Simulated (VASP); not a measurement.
**GaAs: single point with PBE**

Crystal: GaAs.

```
Ga As
1.0
     0.00000    2.83308    2.83308
     2.83308    0.00000    2.83308
     2.83308    2.83308    0.00000
Ga As
1 1
Direct
  0.00000 0.00000 0.00000
  0.25000 0.25000 0.25000
```

```
Program             : VASP 6.6.1
Task                : single point
Functional          : PBE
Potentials or basis : VASP PAW PBE potentials, release 64 (Ga_d, As)
Cutoff              : 500 eV
k mesh              : 4 × 4 × 4
Occupations         : gaussian, width 0.01 eV
Spin                : no spin polarisation
```

```
Pressure               : 3.2 GPa
Band gap on the k mesh : 0.46 eV
```

Levels at points of the mesh, in eV from the valence-band top:
```csv
k point,band 7,band 8,band 9,band 10,band 11,band 12
"(0.00, 0.00, 0.00)",0.00,0.00,0.00,0.46,3.69,3.69
"(0.50, 0.00, 0.00)",-6.63,-1.14,-1.14,0.96,4.60,4.60
"(0.50, 0.50, 0.00)",-6.82,-2.67,-2.67,1.45,1.64,10.09
```

Wall time 12 s on 1 thread of AMD EPYC (Zen 3) (shared host), peak memory 0.13 GiB.

Caveat: the k points lie up to 0.48 Å⁻¹ apart; semilocal functionals underestimate gaps, and a narrow one can read as zero. As with any semilocal functional, this PBE gap is likely too small.
